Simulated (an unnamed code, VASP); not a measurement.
**Two plane-wave programs on GaO3**

```xyz
4
Lattice="2.9478 0.0000 0.0000 -1.4739 2.5528 0.0000 0.0000 0.0000 6.8454" Properties=species:S:1:pos:R:3 pbc="T T T"
Ga    1.4739    0.8509    0.0000
O     1.4739    0.8509    3.4227
O     0.0000    1.7019    1.0865
O     0.0000    1.7019    5.7589
```

Change from the starting cell: species swapped into the Tl3Bi type (P-6m2, No. 187).

Alike in both runs: functional PBE; k mesh 6 × 6 × 2; occupations gaussian, width 0.1 eV; collinear spin.

The unnamed code relaxed the structure, and its values are those at the end. VASP's run is a single point on that final structure, the one shown.

|  | VASP | unnamed code |
| --- | --- | --- |
| version | VASP 6.6.1 | unnamed code |
| potentials or method | VASP PAW PBE potentials, release 64 (Ga_d, O_h) | scalar-relativistic, plane waves, PAW |
| plane-wave cutoff (eV) | 1340 | 420 |
| valence electrons in the cell | 31 | 31 |

```csv
,VASP,unnamed code,unnamed code less VASP
gap on the k mesh at the Fermi level (eV),none,none,-
pressure (GPa),0.4,0.1,-0.27
rms of the force components (eV/Å),0.014,0.009,-0.0054
net moment per atom (μB),0.75,0.75,0.000
size of the moment on the site where the two differ most (μB),1.22,2.01,+0.790
```

Site moments also hang on the region over which each program counts them. A gap of «none» marks a metal or a gap that the smearing closes.

The k mesh is coarse, so the values compare programs but aren't converged.

How long it took:

|  | unnamed code | VASP |
| --- | --- | --- |
| wall time | 102 s | not given |
| run on | 1 thread | 1 core |
| processor | Intel Xeon at 2.5 GHz (Skylake/Cascade Lake) | Intel Xeon Platinum 8488C (Sapphire Rapids) |
| launch command | `dft run input.yaml --threads 1 --pin off --max-ram 2560MiB --backend cpu --events-out ev --progress --plain --runs-dir out` | `mpirun -np 1 vasp_std > vasp.out` |

Each run was timed once on a host shared with other jobs, which can slow it. The unnamed code's time covers its whole relaxation, of 14 steps. The unnamed code was a development build.
